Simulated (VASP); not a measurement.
# VN in VASP: single point with PBEsol

Aim: the single point of VN with PBEsol.

All numbers are computed with VASP 6.6.1; they aren't measurements. Logs are shortened: lines on timing, memory, paths and dates and some standing lists are left out, and cuts for length are marked.

**1. The cell of the first run**

The cell holds a slab with vacuum, 6 atoms: a = 2.710 Å, b = 2.710 Å, c = 23.553 Å, α = 90.00°, β = 90.00°, γ = 120.00°.

**2. Single point, PBEsol**

File INCAR:

```
PREC     = Accurate       # precision mode
ENCUT    = 520            # plane-wave cutoff, eV
EDIFF    = 1E-6           # SCF threshold, eV
ISMEAR   = 0              # smearing method
SIGMA    = 0.1            # smearing width, eV
LREAL    = False          # projectors in reciprocal space
LASPH    = True           # aspherical terms in the spheres
NELM     = 60             # most SCF steps
ALGO     = Normal         # electronic algorithm
ISIF     = 2              # what is computed and relaxed
LWAVE    = False          # write WAVECAR
LCHARG   = True           # write CHGCAR
LDIPOL   = True         
IDIPOL   = 3            
DIPOL    = 0.5 0.5 0.500
GGA      = PS             # functional
LELF     = True           # ELF
LVHAR    = True         
LVACPOTAV= True         
NBANDS   = 36             # bands
```

File KPOINTS:

```
regular mesh
0
Gamma
  12 12 1
```

File POSCAR:

```
VN
1.0
    2.7103489753      0.0000000000      0.0000000000
   -1.3551744877      2.3472310657      0.0000000000
    0.0000000000      0.0000000000     23.5534074022
N V
3 3
Direct
    0.3333333333      0.6666666667      0.3608819673
    0.3333333333      0.6666666667      0.4721763935
    0.3333333333      0.6666666667      0.5836072700
    0.6666666667      0.3333333333      0.4165291804
    0.6666666667      0.3333333333      0.5275723826
    0.6666666667      0.3333333333      0.6375359965
```

Potentials or basis: VASP PAW PBE potentials, release 64 (N, V_sv).

Command:

```sh
> cat potpaw_PBE.64/N/POTCAR potpaw_PBE.64/V_sv/POTCAR > POTCAR
> mpirun -np 1 vasp_std > vasp.out
```

OUTCAR:

```text
PREC = Accurate
   ENCUT = 520
   EDIFF = 1E-6
   ISMEAR = 0
   LREAL = False
   LASPH = True
   NELM = 60
   ISIF = 2
   GGA = PS

 ion  position               nearest neighbor table
   1  0.333  0.667  0.361-   4 2.04   4 2.04   4 2.04
   2  0.333  0.667  0.472-   5 2.04   5 2.04   5 2.04   4 2.04   4 2.04   4 2.04
   3  0.333  0.667  0.584-   6 2.02   6 2.02   6 2.02   5 2.05   5 2.05   5 2.05
   4  0.667  0.333  0.417-   1 2.04   2 2.04   1 2.04   2 2.04   1 2.04   2 2.04   5 2.62
   5  0.667  0.333  0.528-   2 2.04   2 2.04   2 2.04   3 2.05   3 2.05   3 2.05   6 2.59   4 2.62

   6  0.667  0.333  0.638-   3 2.02   3 2.02   3 2.02   5 2.59

  LATTYP: Found a hexagonal cell.
 ALAT       =     2.7103489753
 C/A-ratio  =     8.6901751829

  Lattice vectors:

 A1 = (   2.7103489753,   0.0000000000,   0.0000000000)
 A2 = (  -1.3551744877,   2.3472310657,   0.0000000000)
 A3 = (   0.0000000000,   0.0000000000,  23.5534074022)

Analysis of symmetry for initial positions (statically):
=====================================================================
 Subroutine PRICEL returns:
 Original cell was already a primitive cell.

 Routine SETGRP: Setting up the symmetry group for a
 hexagonal supercell.

 Subroutine GETGRP returns: Found  6 space group operations
 (whereof  6 operations were pure point group operations)
 out of a pool of 24 trial point group operations.

The static configuration has the point symmetry C_3v.

Analysis of symmetry for dynamics (positions and initial velocities):
=====================================================================
 Subroutine PRICEL returns:
 Original cell was already a primitive cell.

 Routine SETGRP: Setting up the symmetry group for a
 hexagonal supercell.

 Subroutine GETGRP returns: Found  6 space group operations
 (whereof  6 operations were pure point group operations)
 out of a pool of 24 trial point group operations.

The dynamic configuration has the point symmetry C_3v.

 Subroutine INISYM returns: Found  6 space group operations
 (whereof  6 operations are pure point group operations),
 and found     1 'primitive' translations

----------------------------------------------------------------------------------------

                                     Primitive cell

  volume of cell :     149.8424

  direct lattice vectors                    reciprocal lattice vectors
     2.710348975  0.000000000  0.000000000     0.368956178  0.213016949  0.000000000
    -1.355174488  2.347231066  0.000000000     0.000000000  0.426033898  0.000000000
[... 95 lines left out ...]
   POTIM  = 0.5000    time-step for ionic-motion
   TEBEG  =    0.0;   TEEND  =   0.0 temperature during run
   PSTRESS=    0.0 pullay stress
   NELECT =      54.0000    total number of electrons
   NUPDOWN=      -1.0000    fix difference up-down
   EMIN   =  10.00;   EMAX   =-10.00  energy-range for DOS
   EFERMI =   0.00;   METHOD = LEGACY
   ISMEAR =     0;   SIGMA  =   0.10  broadening in eV -4-tet -1-fermi 0-gaus
   EFERMI_NEDOS =   21; number of points for ismear=-14 and -15
   IALGO  =     38    algorithm
   IMIX   =      4    mixing-type and parameters
     AMIX     =   0.40;   BMIX     =  1.00
     AMIX_MAG =   1.60;   BMIX_MAG =  1.00
  volume/ion in A,a.u.               =      24.97       168.53
  Fermi-wavevector in a.u.,A,eV,Ry     =   1.165005  2.201540 18.466328  1.357237
  Thomas-Fermi vector in A             =   2.301536
   LORBIT       =      0    0 simple, 1 ext, 2 COOP (PROOUT), +10 PAW based schemes
   GGA     = PS    functional components
   LHFCALC =     F    Hartree Fock is set to
   AEXX    =    0.0000 exact exchange contribution
   IVDW    =     0    specifies the selected vdW correction
   LEPSILON=     F    determine dielectric tensor
   LRPA    =     F    only Hartree local field effects (RPA)
 non-spin polarized calculation
 Gauss-broadening in eV      SIGMA  =   0.10
  energy-cutoff  :      520.00
  volume of cell :      149.84
 maximum number of plane-waves:      4089
   NGX = 11   NGY = 11   NGZ = 87

 dipolmoment           0.000000      0.000000      0.030033 electrons x Angstroem

 number of electron      54.0000007 magnetization

 dipolmoment           0.000000      0.000000     -0.082978 electrons x Angstroem

 Free energy of the ion-electron system (eV)
  ---------------------------------------------------
  ext. energy  EPLUGINS =         0.00000000
  ---------------------------------------------------
  free energy    TOTEN  =       -57.83396176 eV

  energy without entropy =      -57.80769620  energy(sigma->0) =      -57.82082898

 E-fermi :  -0.4578     XC(G=0):  -5.6383

 val. band max:       -0.4907413574   @ k =   0.0833  -0.0000   0.0000
 cond. band min:      -0.4483724405   @ k =   0.3333   0.1667   0.0000
 fundamental gap:      0.0423689169
 Fermi energy:        -0.4578222046

 k-point     1 :       0.0000    0.0000    0.0000
  band No.  band energies     occupation
      1     -64.7707      2.00000
      2     -64.5531      2.00000
      3     -64.3647      2.00000
      4     -39.0294      2.00000
      5     -38.5475      2.00000
      6     -38.3835      2.00000
[... 730 lines left out ...]
     35       2.8028      0.00000
     36       3.8873      0.00000

------------------------ aborting loop because EDIFF is reached ----------------------------------------

  FORCE on cell =-STRESS in cart. coord.  units (eV):
  Direction    XX          YY          ZZ          XY          YZ          ZX
  --------------------------------------------------------------------------------------
  -------------------------------------------------------------------------------------
  Total       -0.8756141     -0.8756141     -5.1923607      0.0000000      0.0000000     -0.0000000
  in kB       -9.3624290     -9.3624290    -55.5188723      0.0000000      0.0000000     -0.0000000
  external PRESSURE =     -24.7479101 kB  Pullay stress =       0.0000000 kB

 VOLUME and BASIS-vectors are now :
 -----------------------------------------------------------------------------
  energy-cutoff  :      520.00
  volume of cell :      149.84
      direct lattice vectors                 reciprocal lattice vectors
     2.710348975  0.000000000  0.000000000     0.368956178  0.213016949  0.000000000
    -1.355174488  2.347231066  0.000000000     0.000000000  0.426033898  0.000000000
     0.000000000  0.000000000 23.553407402     0.000000000  0.000000000  0.042456702

 POSITION                                       TOTAL-FORCE (eV/Angst)
 -----------------------------------------------------------------------------------
     -0.00000      1.56482      8.50000         0.000000     -0.000000      5.069892
     -0.00000      1.56482     11.12136        -0.000000      0.000000      0.952948
     -0.00000      1.56482     13.74594        -0.000000      0.000000      0.003736
      1.35517      0.78241      9.81068        -0.000000      0.000000     -6.070570
      1.35517      0.78241     12.42613         0.000000     -0.000000     -0.006627
      1.35517      0.78241     15.01615         0.000000     -0.000000      0.050620
 -----------------------------------------------------------------------------------
    total drift:                               -0.000002      0.000001      0.001458

  FREE ENERGIE OF THE ION-ELECTRON SYSTEM (eV)
  ---------------------------------------------------
  free  energy   TOTEN  =       -57.8339617638 eV

  energy  without entropy=      -57.8076962007  energy(sigma->0) =      -57.82082898

 vacuum level on the upper side and lower side of the slab         4.785         7.144
```

It took 9.5 min on 1 thread of Intel Xeon 6975P-C, shared host; peak memory 0.26 GiB.

What came out:

| Quantity | Value |
| --- | --- |
| Free energy | -57.8340 eV |
| Largest force | 6.071 eV/Å |
| Band gap on the k mesh | zero (band 27 reaches -0.14 eV, above the bottom of band 28 at -0.61 eV) |

Forces on the atoms (eV/Å):
```
N    0.000  0.000  5.070
N    0.000  0.000  0.953
N    0.000  0.000  0.004
V    0.000  0.000 -6.071
V    0.000  0.000 -0.007
V    0.000  0.000  0.051
```

Caveat: the PAW data sets were made with another functional, which shifts forces and pressure a little; the run has no spin polarisation.
